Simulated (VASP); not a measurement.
A run of VASP 6.6.1 is set up as follows.

File POSCAR:

```
GdN
1.0
    3.0188911066      0.0000000000      0.0000000000
    0.0000000000      3.0188911066      0.0000000000
    0.0000000000      0.0000000000      3.0188911066
Gd N
1 1
Direct
    0.0000000000      0.0000000000      0.0000000000
    0.5000000000      0.5000000000      0.5000000000
```

Contents of INCAR.step1:

```
ALGO     = Normal         # electronic algorithm
EDIFF    = 1E-5           # SCF threshold, eV
ENCUT    = 800            # plane-wave cutoff, eV
GGA      = PE             # functional
GGA_COMPAT= F            
ISMEAR   = 0              # smearing method
ISPIN    = 2              # spin polarisation
LASPH    = T              # aspherical terms in the spheres
LCHARG   = F              # write CHGCAR
LMAXMIX  = 6              # l up to which the mixer works
LREAL    = F              # projectors in reciprocal space
LWAVE    = T              # write WAVECAR
MAGMOM   = 7 0            # initial moments
NBANDS   = 22             # bands
NELM     = 200            # most SCF steps
PREC     = Accurate       # precision mode
SIGMA    = 0.05           # smearing width, eV
```

Contents of INCAR.step2:

```
ALGO     = Normal         # electronic algorithm
EDIFF    = 1E-6           # SCF threshold, eV
ENCUT    = 800            # plane-wave cutoff, eV
GGA_COMPAT= F            
ISIF     = 2              # what is computed and relaxed
ISMEAR   = 0              # smearing method
ISPIN    = 2              # spin polarisation
ISTART   = 1            
LASPH    = T              # aspherical terms in the spheres
LCHARG   = F              # write CHGCAR
LMAXMIX  = 6              # l up to which the mixer works
LMIXTAU  = T            
LORBIT   = 11             # projections on sites
LREAL    = F              # projectors in reciprocal space
LWAVE    = F              # write WAVECAR
MAGMOM   = 7 0            # initial moments
METAGGA  = R2SCAN         # meta-GGA
NBANDS   = 22             # bands
NELM     = 200            # most SCF steps
PREC     = Accurate       # precision mode
SIGMA    = 0.05           # smearing width, eV
```

The input KPOINTS:

```
k-points
0
Gamma
  12 12 12
```

Potentials or basis: VASP PAW PBE potentials, release 64 (Gd, N).

The run is started by

```console
$ cat potpaw_PBE.64/Gd/POTCAR potpaw_PBE.64/N/POTCAR > POTCAR
$ cp INCAR.step1 INCAR
$ mpirun -np 1 vasp_std > vasp.out
$ cp INCAR.step2 INCAR
$ mpirun -np 1 vasp_std > vasp.out
```

Q: What does it give for the site moments?

A: Gd +6.79; N -0.09 μB.

Q: What does it give for the pressure?

A: 0.3 GPa.

Caveat: the PAW data sets were made with another functional, which shifts forces and pressure a little; a cell with one magnetic atom can't hold antiferromagnetic order, which such compounds often take. The state reached can hang on the start; a lower one may exist.

Run time: the r2SCAN single point behind this (2 atoms in its input) took 19 min on one MPI rank of virtual AMD Turin. The host was shared, so the time is rough.
